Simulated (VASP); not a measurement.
## Ti: single point with r2SCAN

The system is Ti.

```
Ti
1.0
     2.77536    0.00000    0.00000
    -1.38768    2.40353    0.00000
     0.00000    0.00000    2.59322
Ti
1
Cartesian
  0.0000 0.0000 0.0000
```

This isn't the form of Ti at room conditions, which is hcp.

```json
{
 "Program": "VASP 6.6.1",
 "Task": "single point",
 "Functional": "r2SCAN",
 "Potentials or basis": "VASP PAW PBE potentials, release 64 (Ti_sv)",
 "Cutoff": "550 eV",
 "k mesh": "9 × 9 × 8",
 "Occupations": "gaussian, width 0.1 eV",
 "Spin": "no spin polarisation"
}
```

* Pressure: 1.1 GPa
* Band gap on the k mesh: zero (bands 6 and 7 overlap by 1.11 eV)

Stress tensor (GPa, compression positive):
```
-2.71  0.00  0.00
 0.00 -2.71  0.00
 0.00  0.00  8.72
```

Levels at points of the mesh, in eV from the Fermi level:
```csv
k point,band 3,band 4,band 5,band 6,band 7,band 8,band 9,band 10
"(0.00, 0.00, 0.00)",-33.58,-33.58,-6.18,-1.36,1.26,1.26,4.39,4.39
"(0.00, 0.00, 0.50)",-33.49,-33.49,-2.00,-0.37,1.84,1.84,2.49,2.49
```

Wall time 35 s on 1 thread of AMD EPYC 7R13 (shared host), peak memory 0.14 GiB.

Caveat: the stress differs along the axes, from -3 to 9 GPa; the PAW data sets were made with another functional, which shifts forces and pressure a little.
